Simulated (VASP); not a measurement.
# CoSn3 (Fm-3m) in VASP: further runs

CoSn3 is run at these levels: PBEsol; tasks: relaxation of cell and atoms, single point.

All numbers are computed with VASP 6.6.1; they aren't measurements. Logs are shortened: lines on timing, memory, paths and dates and some standing lists are left out, and cuts for length are marked.

## 1. The cell of the first run

The structure is cubic, space group Fm-3m (No. 225). Conventional cell: a = 6.959 Å, b = 6.959 Å, c = 6.959 Å, α = 90.00°, β = 90.00°, γ = 90.00°. Sn (site symmetry -43m) has 10 Sn at 3.01 to 3.48 Å and 4 Co at 3.01 Å within 4.0 Å. Sn (site symmetry m-3m) has 8 Sn at 3.01 Å and 6 Co at 3.48 Å within 4.0 Å. Within 4.0 Å of Co (site symmetry m-3m) lie 14 Sn at 3.01 to 3.48 Å.

## 2. Relaxation of cell and atoms, PBEsol

The input, INCAR:

```
PREC = Accurate ; ENCUT = 600
EDIFF = 1E-7 ; ISMEAR = 0
SIGMA = 0.1 ; LREAL = False
LASPH = True ; NELM = 60
ALGO = Fast ; ISIF = 3
LWAVE = False ; LCHARG = False
GGA = PS ; IBRION = 2
NSW = 80 ; EDIFFG = -0.01
```

The input, KPOINTS:

```
Automatic mesh
0
Gamma
  10 10 10
```

The input, POSCAR:

```
CoSn3
1.0
    0.0000000000      3.4793051165      3.4793051165
    3.4793051165      0.0000000000      3.4793051165
    3.4793051165      3.4793051165      0.0000000000
Sn Co
3 1
Direct
    0.2500000000      0.2500000000      0.2500000000
    0.7500000000      0.7500000000      0.7500000000
    0.5000000000      0.5000000000      0.5000000000
    0.0000000000      0.0000000000      0.0000000000
```

Potentials or basis: VASP PAW PBE potentials, release 64 (Sn_d, Co).

Command:

```console
cat potpaw_PBE.64/Sn_d/POTCAR potpaw_PBE.64/Co/POTCAR > POTCAR
mpirun -np 1 vasp_std > vasp.out
```

OUTCAR:

```text
PREC = Accurate
   ENCUT = 600
   EDIFF = 1E-7
   ISMEAR = 0
   LREAL = False
   LASPH = True
   NELM = 60
   ISIF = 3
   GGA = PS
   IBRION = 2
   NSW = 80
   EDIFFG = -0.01

 ion  position               nearest neighbor table
   1  0.250  0.250  0.250-   4 3.01   4 3.01   4 3.01   3 3.01   4 3.01   3 3.01   3 3.01   3 3.01
                             2 3.48   2 3.48   2 3.48   2 3.48   2 3.48   2 3.48
   2  0.750  0.750  0.750-   3 3.01   3 3.01   3 3.01   3 3.01   4 3.01   4 3.01   4 3.01   4 3.01
                             1 3.48   1 3.48   1 3.48   1 3.48   1 3.48   1 3.48
   3  0.500  0.500  0.500-   1 3.01   1 3.01   1 3.01   1 3.01   2 3.01   2 3.01   2 3.01   2 3.01

   4  0.000  0.000  0.000-   2 3.01   2 3.01   2 3.01   1 3.01   2 3.01   1 3.01   1 3.01   1 3.01

  LATTYP: Found a face centered cubic cell.
 ALAT       =     6.9586102330

  Lattice vectors:

 A1 = (   0.0000000000,   3.4793051165,   3.4793051165)
 A2 = (   3.4793051165,   0.0000000000,   3.4793051165)
 A3 = (   3.4793051165,   3.4793051165,   0.0000000000)

Analysis of symmetry for initial positions (statically):
=====================================================================
 Subroutine PRICEL returns:
 Original cell was already a primitive cell.

 Routine SETGRP: Setting up the symmetry group for a
 face centered cubic supercell.

 Subroutine GETGRP returns: Found 48 space group operations
 (whereof 48 operations were pure point group operations)
 out of a pool of 48 trial point group operations.

The static configuration has the point symmetry O_h .

Analysis of symmetry for dynamics (positions and initial velocities):
=====================================================================
 Subroutine PRICEL returns:
 Original cell was already a primitive cell.

 Routine SETGRP: Setting up the symmetry group for a
 face centered cubic supercell.

 Subroutine GETGRP returns: Found 48 space group operations
 (whereof 48 operations were pure point group operations)
 out of a pool of 48 trial point group operations.

The dynamic configuration has the point symmetry O_h .

 Subroutine INISYM returns: Found 48 space group operations
 (whereof 48 operations are pure point group operations),
 and found     1 'primitive' translations

----------------------------------------------------------------------------------------

                                     Primitive cell

  volume of cell :      84.2379

  direct lattice vectors                    reciprocal lattice vectors
[... 103 lines left out ...]
   NUPDOWN=      -1.0000    fix difference up-down
   EMIN   =  10.00;   EMAX   =-10.00  energy-range for DOS
   EFERMI =   0.00;   METHOD = LEGACY
   ISMEAR =     0;   SIGMA  =   0.10  broadening in eV -4-tet -1-fermi 0-gaus
   EFERMI_NEDOS =   21; number of points for ismear=-14 and -15
   IALGO  =     68    algorithm
   IMIX   =      4    mixing-type and parameters
     AMIX     =   0.40;   BMIX     =  1.00
     AMIX_MAG =   1.60;   BMIX_MAG =  1.00
  volume/ion in A,a.u.               =      21.06       142.12
  Fermi-wavevector in a.u.,A,eV,Ry     =   1.384934  2.617146 26.096544  1.918042
  Thomas-Fermi vector in A             =   2.509391
   LORBIT       =      0    0 simple, 1 ext, 2 COOP (PROOUT), +10 PAW based schemes
   GGA     = PS    functional components
   LHFCALC =     F    Hartree Fock is set to
   AEXX    =    0.0000 exact exchange contribution
   IVDW    =     0    specifies the selected vdW correction
   LEPSILON=     F    determine dielectric tensor
   LRPA    =     F    only Hartree local field effects (RPA)
 conjugate gradient relaxation of ions
 non-spin polarized calculation
 RMM-DIIS sequential band-by-band and
 Gauss-broadening in eV      SIGMA  =   0.10
  energy-cutoff  :      600.00
  volume of cell :       84.24
 maximum number of plane-waves:      2832
   NGX = 19   NGY = 19   NGZ = 19

--------------------------------------- Ionic step        1  -------------------------------------------

 number of electron      50.9999987 magnetization

 Free energy of the ion-electron system (eV)
  ---------------------------------------------------
  ext. energy  EPLUGINS =         0.00000000
  ---------------------------------------------------
  free energy    TOTEN  =       -18.78173244 eV

  energy without entropy =      -18.76604032  energy(sigma->0) =      -18.77388638

------------------------ aborting loop because EDIFF is reached ----------------------------------------

  FORCE on cell =-STRESS in cart. coord.  units (eV):
  Direction    XX          YY          ZZ          XY          YZ          ZX
  --------------------------------------------------------------------------------------
  -------------------------------------------------------------------------------------
  Total       -0.3727656     -0.3727656     -0.3727656      0.0000000      0.0000000     -0.0000000
  in kB       -7.0898796     -7.0898796     -7.0898796      0.0000000      0.0000000     -0.0000000
  external PRESSURE =      -7.0898796 kB  Pullay stress =       0.0000000 kB
[... 63 lines left out ...]
--------------------------------------- Ionic step        3  -------------------------------------------

 number of electron      50.9999988 magnetization

 Free energy of the ion-electron system (eV)
  ---------------------------------------------------
  ext. energy  EPLUGINS =         0.00000000
  ---------------------------------------------------
  free energy    TOTEN  =       -18.78343733 eV

  energy without entropy =      -18.76783442  energy(sigma->0) =      -18.77563588

 E-fermi :   9.4297     XC(G=0): -11.4203

 val. band max:        9.4212991924   @ k =   0.5000   0.3000   0.0000
 cond. band min:       9.4357185909   @ k =  -0.4000   0.4000   0.1000
 fundamental gap:      0.0144193985
 Fermi energy:         9.4297480160

 k-point     1 :       0.0000    0.0000    0.0000
  band No.  band energies     occupation
      1     -12.2581      2.00000
      2     -12.2581      2.00000
      3     -12.2581      2.00000
      4     -12.2238      2.00000
      5     -12.2238      2.00000
      6     -11.9738      2.00000
[... 781 lines left out ...]
     29      12.8960      0.00000
     30      13.5331      0.00000

 [... further k-points ...]

------------------------ aborting loop because EDIFF is reached ----------------------------------------

  FORCE on cell =-STRESS in cart. coord.  units (eV):
  Direction    XX          YY          ZZ          XY          YZ          ZX
  --------------------------------------------------------------------------------------
  -------------------------------------------------------------------------------------
  Total       -0.0069380     -0.0069380     -0.0069380     -0.0000000      0.0000000      0.0000000
  in kB       -0.1331601     -0.1331601     -0.1331601     -0.0000000      0.0000000      0.0000000
  external PRESSURE =      -0.1331601 kB  Pullay stress =       0.0000000 kB
[... 19 lines left out ...]
  FREE ENERGIE OF THE ION-ELECTRON SYSTEM (eV)
  ---------------------------------------------------
  free  energy   TOTEN  =       -18.7834373302 eV

  energy  without entropy=      -18.7678344203  energy(sigma->0) =      -18.77563588

 reached required accuracy - stopping structural energy minimisation
```

OSZICAR:

```text
N       E                     dE             d eps       ncg     rms          rms(c)
DAV:   1     0.494044823656E+03    0.49404E+03   -0.27127E+04  2828   0.293E+03
DAV:   2     0.437375161546E+02   -0.45031E+03   -0.44410E+03  2820   0.645E+02
[... 37 lines left out ...]
RMM:   5    -0.187834536066E+02   -0.75529E-05   -0.14799E-03  3919   0.230E-01    0.500E-02
RMM:   6    -0.187834378182E+02    0.15788E-04   -0.21382E-04  3609   0.111E-01    0.147E-02
RMM:   7    -0.187834364520E+02    0.13662E-05   -0.56708E-05  3728   0.543E-02    0.738E-03
RMM:   8    -0.187834372353E+02   -0.78331E-06   -0.10741E-05  3947   0.221E-02    0.404E-03
RMM:   9    -0.187834372926E+02   -0.57306E-07   -0.19683E-06  3026   0.106E-02    0.895E-04
RMM:  10    -0.187834373302E+02   -0.37662E-07   -0.60262E-07  2153   0.484E-03
   3 F= -.18783437E+02 E0= -.18775636E+02  d E =-.170489E-02
```

CONTCAR:

```text
CoSn3
   1.00000000000000
     0.0000000000000000    3.4688060062850163    3.4688060062850163
     3.4688060062850163    0.0000000000000000    3.4688060062850163
     3.4688060062850163    3.4688060062850163   -0.0000000000000000
  Sn              Co
     3     1
Direct
     0.2500000000000000    0.2500000000000000    0.2500000000000000
     0.7500000000000000    0.7500000000000000    0.7500000000000000
     0.5000000000000000    0.5000000000000000    0.5000000000000000
     0.0000000000000000    0.0000000000000000    0.0000000000000000

  0.00000000E+00  0.00000000E+00  0.00000000E+00
  0.00000000E+00  0.00000000E+00  0.00000000E+00
  0.00000000E+00  0.00000000E+00  0.00000000E+00
  0.00000000E+00  0.00000000E+00  0.00000000E+00
```

Run time: 3.2 min. Hardware: 1 thread of Intel Xeon 6975P-C (Granite Rapids), shared host; peak memory 0.33 GiB.

Results:

- Free energy: -18.7834 eV
- Relaxed volume: 20.87 Å³/atom
- Relaxed cell: a = 4.906 Å, b = 4.906 Å, c = 4.906 Å, α = 60.00°, β = 60.00°, γ = 60.00°
- Space group after relaxing (to 0.1 Å): Fm-3m (No. 225)
- Energy gained by relaxing: 0.4 meV/atom
- Ionic steps: 3
- Pressure after relaxing: 0.0 GPa
- Band gap on the k mesh: zero (an odd number of electrons rules out a gap without spin polarisation)

The path:
| step | energy change (eV) | largest force (eV/Å) | pressure (GPa) | volume (Å³) |
| --- | --- | --- | --- | --- |
| 1 | 0.0000 | 0.0000 | -0.71 | 84.24 |
| 2 | -0.0013 | 0.0000 | 0.36 | 83.11 |
| 3 | -0.0017 | 0.0000 | -0.01 | 83.48 |

Final structure:
```cif
data_structure
_symmetry_space_group_name_H-M 'P 1'
_symmetry_Int_Tables_number 1
_cell_length_a 4.9056
_cell_length_b 4.9056
_cell_length_c 4.9056
_cell_angle_alpha 60.000
_cell_angle_beta 60.000
_cell_angle_gamma 60.000
_cell_volume 83.48
loop_
_atom_site_label
_atom_site_type_symbol
_atom_site_fract_x
_atom_site_fract_y
_atom_site_fract_z
_atom_site_occupancy
Sn1 Sn 0.25000 0.25000 0.25000 1
Sn2 Sn 0.75000 0.75000 0.75000 1
Sn3 Sn 0.50000 0.50000 0.50000 1
Co1 Co 0.00000 0.00000 0.00000 1
```

Levels at points of the mesh, in eV from the Fermi level:
| k point | band 22 | band 23 | band 24 | band 25 | band 26 | band 27 | band 28 | band 29 | band 30 |
| --- | --- | --- | --- | --- | --- | --- | --- | --- | --- |
| (0.00, 0.00, 0.00) | -1.08 | -1.08 | -1.08 | -0.90 | -0.90 | 0.87 | 0.87 | 0.87 | 1.75 |
| (0.50, 0.00, 0.00) | -1.09 | -1.09 | -0.92 | -0.92 | 0.16 | 0.16 | 0.22 | 3.60 | 4.04 |
| (0.50, 0.50, 0.00) | -0.96 | -0.96 | -0.79 | -0.49 | -0.16 | 4.22 | 4.22 | 4.36 | 5.03 |

Caveat: the PAW data sets were made with another functional, which shifts forces and pressure a little; spin-orbit coupling is left out, which moves the levels of the heavy elements; the run has no spin polarisation.

## 3. Single point, PBEsol, collinear spin, ferromagnetic start

The input, INCAR:

```
PREC     = Accurate       # precision mode
ENCUT    = 520            # plane-wave cutoff, eV
EDIFF    = 1E-6           # SCF threshold, eV
ISMEAR   = 0              # smearing method
SIGMA    = 0.1            # smearing width, eV
LREAL    = F              # projectors in reciprocal space
LASPH    = T              # aspherical terms in the spheres
NELM     = 150            # most SCF steps
ALGO     = Normal         # electronic algorithm
ISIF     = 2              # what is computed and relaxed
LWAVE    = F              # write WAVECAR
LCHARG   = T              # write CHGCAR
ISPIN    = 2              # spin polarisation
MAGMOM   = 0 0 0 -1.03    # initial moments
LORBIT   = 11             # projections on sites
LMAXMIX  = 4              # l up to which the mixer works
GGA      = PS             # functional
LELF     = T              # ELF
LVHAR    = T            
NBANDS   = 38             # bands
```

The input, KPOINTS:

```
regular mesh
0
Gamma
  10 10 10
```

POSCAR is that of step 2.

Potentials or basis: VASP PAW PBE potentials, release 64 (Sn_d, Co).

Command:

```console
cat potpaw_PBE.64/Sn_d/POTCAR potpaw_PBE.64/Co/POTCAR > POTCAR
mpirun -np 1 vasp_std > vasp.out
```

Run time: 3 min. Hardware: 1 thread of Intel Xeon 6975P-C (Granite Rapids), shared host; peak memory 0.42 GiB.

Results (log left out):

- Free energy: -18.8004 eV
- Pressure: -0.1 GPa
- Net moment: -0.76 μB per cell
- Site moments: Sn +0.03, +0.01 (each value once); Co -0.96 μB
- Valence electrons inside the program's atomic spheres: Sn 12.26, 12.31 (each value once); Co 7.90

Levels at points of the mesh, in eV from the Fermi level:
Spin up:
```tsv
k point	band 22	band 23	band 24	band 25	band 26	band 27	band 28	band 29
(0.00, 0.00, 0.00)	-1.03	-1.03	-1.03	-0.56	-0.56	1.18	1.18	1.18
(0.50, 0.00, 0.00)	-1.08	-1.08	-0.56	-0.56	0.50	0.50	0.53	3.56
(0.50, 0.50, 0.00)	-0.58	-0.58	-0.43	-0.13	0.25	4.24	4.24	4.33
```
Spin down:
| k point | band 22 | band 23 | band 24 | band 25 | band 26 | band 27 | band 28 | band 29 | band 30 | band 31 |
| --- | --- | --- | --- | --- | --- | --- | --- | --- | --- | --- |
| (0.00, 0.00, 0.00) | -1.30 | -1.30 | -1.01 | -1.01 | -1.01 | 0.53 | 0.53 | 0.53 | 1.78 | 1.78 |
| (0.50, 0.00, 0.00) | -1.37 | -1.37 | -1.02 | -1.02 | -0.23 | -0.23 | -0.15 | 3.60 | 4.00 | 5.15 |
| (0.50, 0.50, 0.00) | -1.42 | -1.42 | -1.21 | -0.94 | -0.69 | 4.19 | 4.19 | 4.36 | 5.04 | 5.04 |

Caveat: the PAW data sets were made with another functional, which shifts forces and pressure a little; spin-orbit coupling is left out, which moves the levels of the heavy elements.
